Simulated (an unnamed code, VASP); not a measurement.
One calculation of Be3ZnSe4, two programs

```
Be Zn Se
1.0
     5.31996    0.00000    0.00000
     0.00000    5.31996    0.00000
     0.00000    0.00000    5.31996
Be Zn Se
3 1 4
Direct
  0.50000 0.00000 0.00000
  0.00000 0.00000 0.50000
  0.00000 0.50000 0.00000
  0.50000 0.50000 0.50000
  0.76277 0.23723 0.76277
  0.76277 0.76277 0.23723
  0.23723 0.23723 0.23723
  0.23723 0.76277 0.76277
```

Alike in both runs: functional PBE; k mesh 4 × 4 × 4; occupations gaussian, width 0.1 eV; no spin polarisation.

The unnamed code relaxed the structure, and its values are those at the end. VASP's run is a single point on that final structure, the one shown.

```csv
,VASP,unnamed code
version,VASP 6.6.1,unnamed code
potentials or method,"VASP PAW PBE potentials, release 64 (Be, Zn, Se)","scalar-relativistic, plane waves, PAW"
plane-wave cutoff (eV),520,420
valence electrons in the cell,42,82
```

The unnamed code gave:

- gap on the k mesh at the Fermi level (eV): 2.75
- least direct gap on the mesh (eV): 2.75
- pressure (GPa): 0.0
- rms of the force components (eV/Å): 0.002

Q: Which values does VASP return?

A: gap on the k mesh at the Fermi level (eV): 2.75; least direct gap on the mesh (eV): 2.75; pressure (GPa): 0.2; rms of the force components (eV/Å): 0.007.

VASP's potentials hold 42 valence electrons a cell and the unnamed code's 82, so a difference there can come from the potentials and not from the codes.

Run times:

|  | unnamed code | VASP |
| --- | --- | --- |
| wall time | 16 s | not given |
| run on | 1 thread | 1 core |
| processor | Intel Xeon 6975P-C (Granite Rapids) | AMD EPYC 7R13 (Zen 3) |
| launch command | `dft run input.yaml --threads 1 --pin off --max-ram 2560MiB --backend cpu --events-out ev --progress --plain --runs-dir out` | `mpirun -np 1 vasp_std > vasp.out` |

Each time is that of a single run on a shared host, so it is rough. The unnamed code's time covers its whole relaxation, of 5 steps. The unnamed code was a development build. These times show the scale of the cost.
